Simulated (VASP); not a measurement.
# GaN (P6_3mc) in VASP: further runs

The runs below take GaN through elastic constants, with PBEsol.

All numbers are computed with VASP 6.6.1; they aren't measurements. Logs are shortened: lines on timing, memory, paths and dates and some standing lists are left out, and cuts for length are marked.

## Step 1: The cell of the first run

It takes space group P6_3mc (No. 186, hexagonal). The conventional cell has a = 3.111 Å, b = 3.111 Å, c = 5.069 Å, α = 90.00°, β = 90.00°, γ = 120.00°. Within 2.5 Å of Ga (site symmetry 3m) lie 4 N at 1.90 to 1.91 Å. N (site symmetry 3m) has 4 Ga at 1.90 to 1.91 Å within 2.5 Å.

## Step 2: Elastic constants, PBEsol

The input, INCAR:

```
SYSTEM = GaN
  ALGO = Normal
  EDIFF = 1E-8
  ENCUT = 600
  GGA = PS
  IBRION = 6
  ISIF = 3
  ISMEAR = 0
  LASPH = .True.
  LCHARG = .True.
  LREAL = .False.
  LWAVE = .False.
  NELM = 80
  NFREE = 2
  NSW = 1
  POTIM = 0.015
  PREC = Accurate
  SIGMA = 0.01
```

The input, KPOINTS:

```
k-points
0
Gamma
  8 8 4
  0 0 0
```

The input, POSCAR:

```
GaN
1.0
    3.1105086848      0.0000000000      0.0000000000
   -1.5552543424      2.6937795397      0.0000000000
    0.0000000000      0.0000000000      5.0691666878
Ga N
2 2
Direct
    0.3333333333      0.6666666667     -0.0006770069
    0.6666666667      0.3333333333      0.4993229931
    0.3333333333      0.6666666667      0.3756770069
    0.6666666667      0.3333333333      0.8756770069
```

Potentials or basis: VASP PAW PBE potentials, release 64 (Ga_d, N).

The run is started by

```console
$ cat potpaw_PBE.64/Ga_d/POTCAR potpaw_PBE.64/N/POTCAR > POTCAR
$ mpirun -np 1 vasp_std > vasp.out
```

OUTCAR:

```text
SYSTEM = GaN
   EDIFF = 1E-8
   ENCUT = 600
   GGA = PS
   IBRION = 6
   ISIF = 3
   ISMEAR = 0
   LASPH = .True.
   LREAL = .False.
   NELM = 80
   NFREE = 2
   NSW = 1
   POTIM = 0.015
   PREC = Accurate

 ion  position               nearest neighbor table
   1  0.333  0.667  0.999-   4 1.90   4 1.90   4 1.90   3 1.91
   2  0.667  0.333  0.499-   3 1.90   3 1.90   3 1.90   4 1.91
   3  0.333  0.667  0.376-   2 1.90   2 1.90   2 1.90   1 1.91
   4  0.667  0.333  0.876-   1 1.90   1 1.90   1 1.90   2 1.91

  LATTYP: Found a hexagonal cell.
 ALAT       =     3.1105086848
 C/A-ratio  =     1.6296905752

  Lattice vectors:

 A1 = (   3.1105086848,   0.0000000000,   0.0000000000)
 A2 = (  -1.5552543424,   2.6937795397,   0.0000000000)
 A3 = (   0.0000000000,   0.0000000000,   5.0691666878)

Analysis of symmetry for initial positions (statically):
=====================================================================
 Subroutine PRICEL returns:
 Original cell was already a primitive cell.

 Routine SETGRP: Setting up the symmetry group for a
 hexagonal supercell.

 Subroutine GETGRP returns: Found 12 space group operations
 (whereof  6 operations were pure point group operations)
 out of a pool of 24 trial point group operations.

The static configuration has the point symmetry C_3v.
 The point group associated with its full space group is C_6v.

Analysis of symmetry for dynamics (positions and initial velocities):
=====================================================================
 Subroutine PRICEL returns:
 Original cell was already a primitive cell.

 Routine SETGRP: Setting up the symmetry group for a
 hexagonal supercell.

 Subroutine GETGRP returns: Found 12 space group operations
[... 372 lines left out ...]
      4      -7.4525      2.00000
      5      -7.4525      2.00000
      6      -7.3728      2.00000
[... 589 lines left out ...]
     21      14.2011      0.00000
     22      14.3110      0.00000

 [... further k-points ...]

------------------------ aborting loop because EDIFF is reached ----------------------------------------

  FORCE on cell =-STRESS in cart. coord.  units (eV):
  Direction    XX          YY          ZZ          XY          YZ          ZX
  --------------------------------------------------------------------------------------
  -------------------------------------------------------------------------------------
  Total        3.7332635      3.7332635      4.0903890      0.0000000      0.0000000      0.0000000
  in kB      140.8215701    140.8215701    154.2926190      0.0000000      0.0000000      0.0000000
  external PRESSURE =     145.3119197 kB  Pullay stress =       0.0000000 kB
[... 19 lines left out ...]
  FREE ENERGIE OF THE ION-ELECTRON SYSTEM (eV)
  ---------------------------------------------------
  free  energy   TOTEN  =       -26.1396830172 eV

  energy  without entropy=      -26.1396830172  energy(sigma->0) =      -26.13968302

 INTERNAL STRAIN TENSORS FROM STRAINED CELLS
 ============================================

 INTERNAL STRAIN TENSOR FOR ION    1 for displacements in x,y,z  (eV/Angst):
          X           Y           Z          XY          YZ          ZX
  --------------------------------------------------------------------------------
  x     0.00000     0.00000    -0.00000   -11.34399     0.00000    -7.66104
  y   -11.37387    11.39688     0.00000    -0.00010    -7.65717    -0.00009
  z    -7.53259    -7.53816    14.45349    -0.00021    -0.00332     0.00000

 INTERNAL STRAIN TENSORS FROM DISPLACED ATOMS
 ============================================

 INTERNAL STRAIN TENSOR FOR ION    1 for displacements in x,y,z  (eV/Angst):
          X           Y           Z          XY          YZ          ZX
  --------------------------------------------------------------------------------
  x    -0.00000    -0.00000     0.00000   -11.34608     0.00000    -7.67199
  y   -11.34608    11.34608     0.00000     0.00000    -7.67195    -0.00000
  z    -7.49940    -7.49940    14.38688     0.00000     0.00000     0.00000

 INTERNAL STRAIN TENSOR FOR ION    4 for displacements in x,y,z  (eV/Angst):
          X           Y           Z          XY          YZ          ZX
  --------------------------------------------------------------------------------
  x     0.00000     0.00000     0.00000    12.68013     0.00000     7.66175
  y    12.68013   -12.68013     0.00000     0.00000     7.66171    -0.00000
  z     7.52695     7.52695   -14.38314     0.00000     0.00000     0.00000

 Eigenvectors and eigenvalues of the dynamical matrix
 ----------------------------------------------------

   1 f  =   22.169349 THz   139.294126 2PiTHz  739.489874 cm-1    91.685018 meV
             X         Y         Z           dx          dy          dz
     -0.000000  1.795853  5.065735    -0.000000    0.000000    0.062859
      1.555254  0.897927  2.531151     0.000000   -0.000000   -0.062859
     -0.000000  1.795853  1.904369    -0.000000    0.000000   -0.704307
      1.555254  0.897927  4.438953     0.000000   -0.000000    0.704307
[... 71 lines left out ...]
  12 f/i=    0.003767 THz     0.023669 2PiTHz    0.125653 cm-1     0.015579 meV
             X         Y         Z           dx          dy          dz
     -0.000000  1.795853  5.065735     0.000000    0.000000   -0.645217
      1.555254  0.897927  2.531151     0.000000    0.000000   -0.645217
     -0.000000  1.795853  1.904369     0.000000    0.000000   -0.289301
      1.555254  0.897927  4.438953     0.000000    0.000000   -0.289301

--------------------------------------------------------------------------------------------------------

 ELASTIC MODULI CONTR FROM IONIC RELAXATION (kBar)
 Direction    XX          YY          ZZ          XY          YZ          ZX
 --------------------------------------------------------------------------------
 XX       -1031.8284    435.4688    570.9067     -0.0000     -0.0000      0.0000
 YY         435.4688  -1031.8284    570.9067      0.0000      0.0000     -0.0000
 ZZ         570.9067    570.9067  -1093.0805      0.0000     -0.0000      0.0000
 XY          -0.0000      0.0000      0.0000   -733.6486      0.0000     -0.0000
 YZ          -0.0000      0.0000     -0.0000      0.0000   -289.7136     -0.0000
 ZX           0.0000     -0.0000      0.0000      0.0000     -0.0000   -289.7165
 --------------------------------------------------------------------------------

 TOTAL ELASTIC MODULI (kBar)
 Direction    XX          YY          ZZ          XY          YZ          ZX
 --------------------------------------------------------------------------------
 XX        3923.3765   1762.7256   1344.8128     -0.0000     -0.0000      0.0000
 YY        1762.7256   3923.3765   1344.8128      0.0000      0.0000     -0.0000
 ZZ        1344.8128   1344.8128   4424.2285      0.0000     -0.0000      0.0000
 XY          -0.0000      0.0000      0.0000   1080.3255      0.0000     -0.0000
 YZ          -0.0000      0.0000     -0.0000      0.0000    907.4847     -0.0000
 ZX           0.0000     -0.0000      0.0000      0.0000     -0.0000    907.4824
 --------------------------------------------------------------------------------
```

OSZICAR:

```text
N       E                     dE             d eps       ncg     rms          rms(c)
DAV:   1     0.292203496903E+03    0.29220E+03   -0.20000E+04  1390   0.338E+03
DAV:   2     0.733100119869E+01   -0.28487E+03   -0.27572E+03  1456   0.571E+02
[... 271 lines left out ...]
DAV:   4    -0.261396814458E+02    0.22245E-04   -0.76781E-04  1950   0.249E-01    0.182E-02
DAV:   5    -0.261396832415E+02   -0.17957E-05   -0.57875E-05  1764   0.114E-01    0.123E-02
DAV:   6    -0.261396831392E+02    0.10227E-06   -0.78955E-06  1960   0.307E-02    0.560E-03
DAV:   7    -0.261396830109E+02    0.12828E-06   -0.10884E-06  2176   0.259E-02    0.987E-04
DAV:   8    -0.261396830187E+02   -0.78408E-08   -0.32479E-07  2380   0.127E-02    0.319E-04
DAV:   9    -0.261396830172E+02    0.15161E-08   -0.36810E-08  1604   0.201E-03
  21 F= -.26139683E+02 E0= -.26139683E+02  d E =-.131222E-16
```

stdout:

```text
POSCAR found type information on POSCAR GaN
 POSCAR found :  2 types and       4 ions
 scaLAPACK will be used
 -----------------------------------------------------------------------------
|                                                                             |
|                                                                             |
|     You enforced a specific xc type in the INCAR file but a different       |
|     I HOPE YOU KNOW WHAT YOU ARE DOING!                                     |
[... 40 lines left out ...]
 Finite differences progress:
 bond charge predicted
 Finite differences progress:
 bond charge predicted
 Finite differences progress:
 bond charge predicted
 Finite differences progress:
 bond charge predicted
 Finite differences progress:
 bond charge predicted
 Finite differences progress:
 bond charge predicted
 Finite differences progress:
```

Wall time 36 min (1 thread of Oxide Virtual Turin-like, shared host); peak memory 0.33 GiB.

What came out:

```yaml
Voigt_bulk_modulus: 250 GPa
Highest_phonon_frequency_at_Γ_LO-TO_splitting_left_out: 739 cm⁻¹
```

Phonon frequencies in cm⁻¹ (negative: imaginary):
| q point | frequencies |
| --- | --- |
| (0.000, 0.000, 0.000) | 0 0 0 132 132 351 577 597 597 611 611 739 |

Elastic tensor in Voigt notation (GPa, in the Cartesian axes of the cell as first typed):
```
407 191 149   0   0   0
191 407 149   0   0   0
149 149 457   0   0   0
  0   0   0  91   0   0
  0   0   0   0  91   0
  0   0   0   0   0 108
```

Clamped-ion elastic tensor (GPa):
```
510 147  92   0   0   0
147 510  92   0   0   0
 92  92 566   0   0   0
  0   0   0 120   0   0
  0   0   0   0 120   0
  0   0   0   0   0 181
```

Pressure term: the cell is under a pressure of 14.5 GPa, the mean of the first three numbers on the first "in kB" line of OUTCAR. That line isn't among those quoted here. By the convention of its IBRION = 6 tables, VASP leaves the pressure out of the nine constants of the upper-left block (C11, C12, …, C33). The slopes of stress against strain, which give the moduli and decide stability, include it. So 14.5 GPa was added to those nine, and the others, such as C44, are unchanged. That makes C11 407 GPa in place of 392, and the Voigt bulk modulus 250 GPa in place of 235. The table in the OUTCAR excerpt is as VASP printed it.

Caveat: the cell is under stress, which shifts elastic constants; the PAW data sets were made with another functional, which shifts forces and pressure a little.

## Step 3: Elastic constants, PBEsol

This run uses another cell than the first one, of 10.84 Å³/atom.

The input, INCAR:

```
SYSTEM = GaN
ALGO     = Normal         ! electronic algorithm
EDIFF    = 1E-8           ! SCF threshold, eV
ENCUT    = 600            ! plane-wave cutoff, eV
GGA      = PS             ! functional
IBRION   = 6              ! ionic algorithm
ISIF     = 3              ! what is computed and relaxed
ISMEAR   = 0              ! smearing method
LASPH    = .TRUE.         ! aspherical terms in the spheres
LCHARG   = .FALSE.        ! write CHGCAR
LREAL    = .FALSE.        ! projectors in reciprocal space
LWAVE    = .FALSE.        ! write WAVECAR
NBANDS   = 26             ! bands
NELM     = 60             ! most SCF steps
NFREE    = 2            
NSW      = 1              ! ionic steps
POTIM    = 0.015          ! step
PREC     = Accurate       ! precision mode
SIGMA    = 0.01           ! smearing width, eV
```

The input, KPOINTS:

```
k-points
0
G
  8 8 4
  0 0 0
```

The input, POSCAR:

```
GaN
1.0
    3.1321802232      0.0000000000      0.0000000000
   -1.5660901116      2.7125476425      0.0000000000
    0.0000000000      0.0000000000      5.1039001796
Ga N
2 2
Direct
    0.3333333333      0.6666666667     -0.0007207685
    0.6666666667      0.3333333333      0.4992792315
    0.3333333333      0.6666666667      0.3757207685
    0.6666666667      0.3333333333      0.8757207685
```

Potentials or basis: VASP PAW PBE potentials, release 64 (Ga_d, N).

The run is started by

```console
$ cat potpaw_PBE.64/Ga_d/POTCAR potpaw_PBE.64/N/POTCAR > POTCAR
$ mpirun -np 1 vasp_std > vasp.out
```

Wall time 44 min (1 thread of Oxide Virtual Turin-like, shared host); peak memory 0.35 GiB.

The run converged. Its results:

- Voigt bulk modulus: 229 GPa
- Highest phonon frequency at Γ, LO-TO splitting left out: 720 cm⁻¹

Phonon frequencies in cm⁻¹ (negative: imaginary):
| q point | frequencies |
| --- | --- |
| (0.000, 0.000, 0.000) | 0 0 0 134 134 344 559 580 580 592 592 720 |

Elastic tensor in Voigt notation (GPa, in the Cartesian axes of the cell as first typed):
```
387 169 130   0   0   0
169 387 130   0   0   0
130 130 434   0   0   0
  0   0   0  91   0   0
  0   0   0   0  91   0
  0   0   0   0   0 109
```

Clamped-ion elastic tensor (GPa):
```
476 131  82   0   0   0
131 476  82   0   0   0
 82  82 525   0   0   0
  0   0   0 116   0   0
  0   0   0   0 116   0
  0   0   0   0   0 172
```

Pressure term: here the cell is under a pressure of 9.6 GPa, so 9.6 GPa was added to the nine constants of the upper-left block (C11, C12, …, C33). That makes C11 387 GPa in place of 377, and the Voigt bulk modulus 229 GPa in place of 220.

Caveat: the cell is under stress, which shifts elastic constants; the PAW data sets were made with another functional, which shifts forces and pressure a little.
